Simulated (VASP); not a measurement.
Crystal: SrCl2.

```
Sr Cl
1.0
     0.00000    3.42140    3.49765
     3.49765    0.00000    3.49765
     3.49765    3.42140    0.00000
Sr Cl
1 2
Direct
  0.00000 0.00000 0.00000
  0.25000 0.25000 0.25000
  0.75000 0.75000 0.75000
```

This cell differs from its parent crystal: uniaxial y strain -2.2%.

Base run:

| Property | Result |
| --- | --- |
| Program | VASP 6.6.1 |
| Functional | r2SCAN |
| Potentials or basis | VASP PAW PBE potentials, release 64 (Sr_sv, Cl) |
| Cutoff | 520 eV |
| k mesh | 6 × 6 × 6 |
| Occupations | gaussian, width 0.01 eV |
| Spin | no spin polarisation |

Its results: band gap on the k mesh 5.88 eV; pressure 0.9 GPa.

Task: The run is repeated on the same cell with these changes: functional from r2SCAN to PBE; occupations from gaussian, width 0.01 eV to fermi-dirac, width 0.02 eV. What comes out?

Result: Band gap on the k mesh 5.28 eV (least direct gap 5.40 eV); pressure 1.6 GPa.

Caveats: the PAW data sets were made with another functional, which shifts forces and pressure a little (at least some runs).

A k mesh can miss the band edges.

Wall-clock times with 3 atoms in the input: PBE single point, 40 s; r2SCAN single point, 2.1 min. They ran on one MPI rank of AMD EPYC 7R13. Launch command: `mpirun -np 1 vasp_std > vasp.out`. The times give a sense of scale, and aren't a controlled comparison. The hosts were shared with other jobs.
